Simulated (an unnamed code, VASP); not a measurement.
**One calculation of AlGa3N4, two programs**

```
Al Ga N
1.0
     4.42777    0.06758    0.06758
     0.06758    4.42777    0.06758
     0.06758    0.06758    4.42777
Al Ga N
1 3 4
Direct
  0.00000 0.00000 0.00000
  0.50000 0.50000 0.00000
  0.50000 0.00000 0.50000
  0.00000 0.50000 0.50000
  0.75481 0.75481 0.24519
  0.75481 0.24519 0.75481
  0.24519 0.75481 0.75481
  0.24519 0.24519 0.24519
```

Alike in both runs: task single point; functional LDA; k mesh 6 × 6 × 6; occupations gaussian, width 0.05 eV; no spin polarisation.

|  | VASP | unnamed code |
| --- | --- | --- |
| version | VASP 6.6.1 | unnamed code |
| potentials or method | VASP PAW LDA potentials, release 64 (Al, Ga_d, N) | scalar-relativistic, plane waves, PAW |
| plane-wave cutoff (eV) | 520 | 520 |
| valence electrons in the cell | 62 | 62 |

|  | VASP | unnamed code | unnamed code less VASP |
| --- | --- | --- | --- |
| gap on the k mesh at the Fermi level (eV) | 2.44 | 2.43 | -0.007 |
| least direct gap on the mesh (eV) | 2.44 | 2.43 | -0.007 |
| pressure (GPa) | 1.6 | 0.6 | -1.02 |
| traceless stress, the component that is largest in VASP (GPa) | -6.28 | -6.17 | +0.103 |
| rms of the force components (eV/Å) | 0.239 | 0.227 | -0.0121 |

The unnamed code warns that its potentials were made for another functional, while VASP's fit it. LDA's correlation is that of Perdew and Zunger in VASP and of Perdew and Wang (1992) in the unnamed code. Atom by atom the forces differ by 0.017 eV/Å (rms over components).

Cost of the runs:

- unnamed code: 7 s of wall time on 2 threads of an Arm Neoverse V2, started by `dft run input.yaml --threads 2 --pin off --max-ram 4096MiB --backend cpu --events-out ev --progress --plain --runs-dir out`.

Each run was timed once on a shared host, so it is rough. A run may also have computed things that aren't shown. The unnamed code was a development build. These times show the scale of the cost.
